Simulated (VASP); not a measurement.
A run of VASP 6.6.1 is set up as follows.

Contents of INCAR:

```
ALGO     = All            # electronic algorithm
EDIFF    = 1E-6           # SCF threshold, eV
ENCUT    = 500            # plane-wave cutoff, eV
GGA      = PE             # functional
GGA_COMPAT= False        
ISEARCH  = 1            
ISIF     = 2              # what is computed and relaxed
ISMEAR   = 0              # smearing method
ISPIN    = 2              # spin polarisation
KPAR     = 4            
LASPH    = True           # aspherical terms in the spheres
LCHARG   = True           # write CHGCAR
LORBIT   = 11             # projections on sites
LREAL    = False          # projectors in reciprocal space
LVHAR    = True         
LWAVE    = False          # write WAVECAR
MAGMOM   = 1.03 1.03      # initial moments
NBANDS   = 12             # bands
NELECT   = 4.0          
NELM     = 300            # most SCF steps
PREC     = Accurate       # precision mode
SIGMA    = 0.1            # smearing width, eV
```

File KPOINTS:

```
k-points
0
Gamma
  3 3 4
```

POSCAR

```
H
1.0
    5.1702470185      0.0000000000      0.0000000000
   -2.5851235093      4.4775652619      0.0000000000
    0.0000000000      0.0000000000      3.8495250000
H
2
Direct
    0.3333333333      0.6666666667      0.2500000000
    0.6666666667      0.3333333333      0.7500000000
```

Potentials or basis: VASP PAW PBE potentials, release 64 (H).

Launch:

```bash
$ cat potpaw_PBE.64/H/POTCAR > POTCAR
$ mpirun -np 4 vasp_std > vasp.out
```

Problem. Predict the net moment.

Solution. 4.00 μB per cell.

Problem. What does it give for the site moments?

Solution. H +0.40 μB.

Caveat: the k points lie up to 0.47 Å⁻¹ apart; the cell carries a net charge on a neutralising background, which shifts energy and pressure; the nearest neighbours stand farther apart than a usual bond.

The PBE single point behind this (2 atoms in its input) needed 16 s of wall time on 4 MPI ranks of AMD EPYC 7R13 (Zen 3). The host was shared, so the time is rough.
